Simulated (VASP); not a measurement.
Runs of VASP 6.6.1 on MnO2. The structure is that of space group R-3m (No. 166), or close to it. The cells are those of the table. 

```csv
potentials or basis,cell,cutoff (eV),gap on the mesh (eV),pressure (GPa),largest force (eV/Å)
"VASP PAW PBE potentials, release 64 (Mn_pv, O)","a = 4.522 Å, angles 34.1°, 3 atoms",520,none,67.6,4.37
"VASP PAW PBE potentials, release 64 (Mn_sv, O)","a = 5.148 Å, angles 34.1°, 3 atoms",700,none,(a),2.07
"VASP PAW PBE potentials, release 64 (Mn_pv, O)","a = 4.872 Å, angles 34.1°, 3 atoms",520,none,-2.3,0.22
"VASP PAW PBE potentials, release 64 (Mn_pv, O)","a = 4.738 Å, angles 34.1°, 3 atoms",520,none,22.3,1.61
```

Alike in all rows: task single point; level PBE+U; no spin polarisation; Mn d U = 3.9 eV; k mesh 12 × 12 × 12; smearing gaussian 0.02 eV.

Question: Estimate the missing entries.

Answer: (a) -26.0.

Caveats: an odd number of electrons without spin polarisation forces a metal; a magnetic or distorted state may lie lower; the run has no spin polarisation; U without spin polarisation on a metal has little footing; the stress differs along the axes, from 54 to 75 GPa (at least some runs); the stress differs along the axes, from -30 to -17 GPa (at least some runs); the cell stands under pressure (at least some runs).

A gap of «none» marks levels without a gap at the run's occupations.

The runs don't all hold the same shells in valence.

Cost: 4 timed runs behind this (PBE+U single point; inputs of 3 atoms) needed 1.7 to 16 min of wall time each, on one MPI rank of Intel Xeon 6975P-C (Granite Rapids) or Intel Xeon Platinum 8259CL (Skylake/Cascade Lake). Launch command: `mpirun -np 1 vasp_std > vasp.out`. The hosts were shared, so the times are rough.
